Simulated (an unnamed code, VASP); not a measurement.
## TlCl in VASP and in the unnamed code

```xyz
2
Lattice="3.6939 0.0000 0.0000 0.0000 3.6939 0.0000 0.0000 0.0000 3.6939" Properties=species:S:1:pos:R:3 pbc="T T T"
Tl    0.0000    0.0000    0.0000
Cl    1.8469    1.8469    1.8469
```

Alike in both runs: task single point; functional LDA; k mesh 6 × 6 × 6; non-collinear spin, spin-orbit coupling.

```csv
,VASP,unnamed code
version,VASP 6.6.1,unnamed code
potentials or method,"VASP PAW LDA potentials, release 64 (Tl_d, Cl)","PAW with the unnamed code's default frozen-core files, fully relativistic files with spin-orbit coupling"
plane-wave cutoff (eV),500,420
occupations,"gaussian, width 0.01 eV",fixed
valence electrons in the cell,20,20
```

|  | VASP | unnamed code | unnamed code less VASP |
| --- | --- | --- | --- |
| pressure (GPa) | -0.2 | -0.2 | -0.08 |

LDA's correlation is that of Perdew and Zunger in VASP and of Perdew and Wang (1992) in the unnamed code. The unnamed code's warnings: metallic iterate.

Cost of the runs:

- unnamed code: 15 s of wall time on 1 thread of an Arm Neoverse V2, started by `dft run input.yaml --threads 1 --pin off --max-ram 3072MiB --backend cpu --events-out ev --progress --plain --runs-dir out`.

Each run was timed once on a host shared with other jobs, which can slow it. A time includes anything else that the run computed. The unnamed code was a development build.
